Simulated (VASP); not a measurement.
Input of a VASP 6.6.1 run:

Contents of INCAR:

```
SYSTEM = KSbF3
PREC = Accurate ; ENCUT = 520
EDIFF = 1E-6 ; ISMEAR = 0
SIGMA = 0.1 ; LREAL = .FALSE.
LASPH = .TRUE. ; NELM = 100
ALGO = Normal ; ISIF = 2
LWAVE = .FALSE. ; LCHARG = .TRUE.
GGA = PE ; LELF = .TRUE.
LVHAR = .TRUE. ; NBANDS = 26
```

KPOINTS

```
Automatic mesh
0
G
  8 8 8
  0 0 0
```

Contents of POSCAR:

```
KSbF3
1.0
    4.7327966162      0.0000000000      0.0000000000
    0.0000000000      4.7327966162      0.0000000000
    0.0000000000      0.0000000000      4.7327966162
K Sb F
1 1 3
Direct
    0.0000000000      0.0000000000      0.0000000000
    0.5000000000      0.5000000000      0.5000000000
    0.5000000000      0.5000000000      0.0000000000
    0.0000000000      0.5000000000      0.5000000000
    0.5000000000      0.0000000000      0.5000000000
```

Potentials or basis: VASP PAW PBE potentials, release 64 (K_sv, Sb, F).

The run is started by

```console
$ cat potpaw_PBE.64/K_sv/POTCAR potpaw_PBE.64/Sb/POTCAR potpaw_PBE.64/F/POTCAR > POTCAR
$ mpirun -np 1 vasp_std > vasp.out
```

Question: Estimate the band gap on the k mesh.

Answer: Zero (an odd number of electrons rules out a gap without spin polarisation).

Question: What does it give for the pressure?

Answer: -0.6 GPa.

Caveat: spin-orbit coupling is left out, which moves the levels of the heavy elements; an odd number of electrons without spin polarisation forces a metal; a magnetic or distorted state may lie lower.

Timing: the PBE single point behind this (5 atoms in its input) needed 83 s of wall time on one MPI rank of AMD EPYC 7R43 (Zen 3). The host was shared, so the time is rough.
